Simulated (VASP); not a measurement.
Write the native input for VASP 6.6.1 that does the following.

```
Task                   : relaxation of cell and atoms
Functional             : PBE
Potentials or basis    : VASP PAW PBE potentials, release 64 (In_d, O)
Cutoff                 : 600 eV
k mesh                 : 4 × 4 × 4
Occupations            : gaussian, width 0.1 eV
Spin                   : no spin polarisation
Dipole correction      : no
Further INCAR settings : LREAL = Auto; ALGO = Normal; EDIFF = 1e-06; IBRION = 2; EDIFFG = -0.04; NSW = 90; ISIF = 3
```

The structure of In2O3 lies in POSCAR:

```
In2O3
1.0
   -5.0883616348      5.0883616348      5.0883616348
    5.0883616348     -5.0883616348      5.0883616348
    5.0883616348      5.0883616348     -5.0883616348
In O
16 24
Direct
    0.2840222200      0.5340222200      0.7500000000
    0.7159777800      0.4659777800      0.2500000000
    0.0000000000      0.5000000000      0.0000000000
    0.0000000000      0.0000000000      0.5000000000
    0.7500000000      0.2840222200      0.5340222200
    0.2500000000      0.7159777800      0.4659777800
    0.7840222200      0.0340222200      0.7500000000
    0.2159777800      0.9659777800      0.2500000000
    0.5340222200      0.7500000000      0.2840222200
    0.7500000000      0.7840222200      0.0340222200
    0.5000000000      0.0000000000      0.0000000000
    0.5000000000      0.5000000000      0.5000000000
    0.2500000000      0.2159777800      0.9659777800
    0.4659777800      0.2500000000      0.7159777800
    0.9659777800      0.2500000000      0.2159777800
    0.0340222200      0.7500000000      0.7840222200
    0.5368878300      0.7721506300      0.5447635200
    0.7721506300      0.5447635200      0.5368878300
    0.5078756900      0.2352628000      0.9631121700
    0.7726128900      0.7278493700      0.2647372000
    0.2278493700      0.4552364800      0.4631121700
    0.2726128900      0.0078756900      0.0447635200
    0.4552364800      0.4631121700      0.2278493700
    0.9552364800      0.7273871100      0.9921243100
    0.7352628000      0.2273871100      0.2721506300
    0.9631121700      0.5078756900      0.2352628000
    0.2352628000      0.9631121700      0.5078756900
    0.0447635200      0.2726128900      0.0078756900
    0.0368878300      0.4921243100      0.7647372000
    0.7273871100      0.9921243100      0.9552364800
    0.2721506300      0.7352628000      0.2273871100
    0.9921243100      0.9552364800      0.7273871100
    0.7278493700      0.2647372000      0.7726128900
    0.2647372000      0.7726128900      0.7278493700
    0.2273871100      0.2721506300      0.7352628000
    0.4921243100      0.7647372000      0.0368878300
    0.0078756900      0.0447635200      0.2726128900
    0.7647372000      0.0368878300      0.4921243100
    0.5447635200      0.5368878300      0.7721506300
    0.4631121700      0.2278493700      0.4552364800
```

One way to write it, as run:

INCAR

```
ALGO = Normal
EDIFF = 1E-6
EDIFFG = -0.04
ENCUT = 600
GGA = PE
IBRION = 2
ISIF = 3
ISMEAR = 0
LASPH = T
LCHARG = F
LREAL = Auto
LUSENCCL = F
LWAVE = F
NELM = 100
NSW = 90
PREC = Accurate
SIGMA = 0.1
```

KPOINTS

```
k-points
0
Gamma
  4 4 4
```

Potentials or basis: VASP PAW PBE potentials, release 64 (In_d, O).

The run is started by

```sh
$ cat potpaw_PBE.64/In_d/POTCAR potpaw_PBE.64/O/POTCAR > POTCAR
$ mpirun -np 1 vasp_std > vasp.out
```

It gave:

```json
{
 "Relaxed volume": "13.63 Å³/atom",
 "Relaxed cell": "a = 8.914 Å, b = 8.914 Å, c = 8.914 Å, α = 109.47°, β = 109.47°, γ = 109.47°",
 "Space group after relaxing (to 0.1 Å)": "Ia-3 (No. 206)",
 "Energy gained by relaxing": "7.8 meV/atom",
 "Ionic steps": "5",
 "Pressure after relaxing": "0.0 GPa",
 "Largest force after relaxing": "0.027 eV/Å",
 "Band gap on the k mesh": "0.93 eV"
}
```

Caveat: spin-orbit coupling is left out, which moves the levels of the heavy elements.

Wall time 19 min on 1 × NVIDIA H100 80GB with 1 thread of AMD EPYC 7R13 Processor (Zen 3), on a shared host, peak memory 2 GiB.
